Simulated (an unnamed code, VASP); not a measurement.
# AlRh in VASP and in the unnamed code

```
Al Rh
1.0
     2.97732    0.00000    0.00000
     0.00000    2.97732    0.00000
     0.00000    0.00000    2.97732
Al Rh
1 1
Direct
  0.02814 0.03480 0.98849
  0.51358 0.40832 0.48647
```

Alike in both runs: task single point; functional LDA; k mesh 7 × 7 × 7; occupations methfessel-paxton of order 1, width 0.1 eV; no spin polarisation.

|  | VASP | unnamed code |
| --- | --- | --- |
| version | VASP 6.6.1 | unnamed code |
| potentials or method | VASP PAW LDA potentials, release 64 (Al, Rh_pv), cutoff 500 eV | plane waves, PAW |
| valence electrons in the cell | 18 | 20 |

|  | VASP | unnamed code | unnamed code less VASP |
| --- | --- | --- | --- |
| pressure (GPa) | 4.8 | 4.0 | -0.75 |
| traceless stress, the component that is largest in VASP (GPa) | -4.44 | -4.26 | +0.177 |
| rms of the force components (eV/Å) | 1.360 | 1.333 | -0.0262 |

LDA's correlation is that of Perdew and Zunger in VASP and of Perdew and Wang (1992) in the unnamed code. Atom by atom the forces differ by 0.026 eV/Å (rms over components). VASP's potentials hold 18 valence electrons a cell and the unnamed code's 20, so a difference there can come from the potentials and not from the codes. The unnamed code's warnings: stress scf threshold loose.
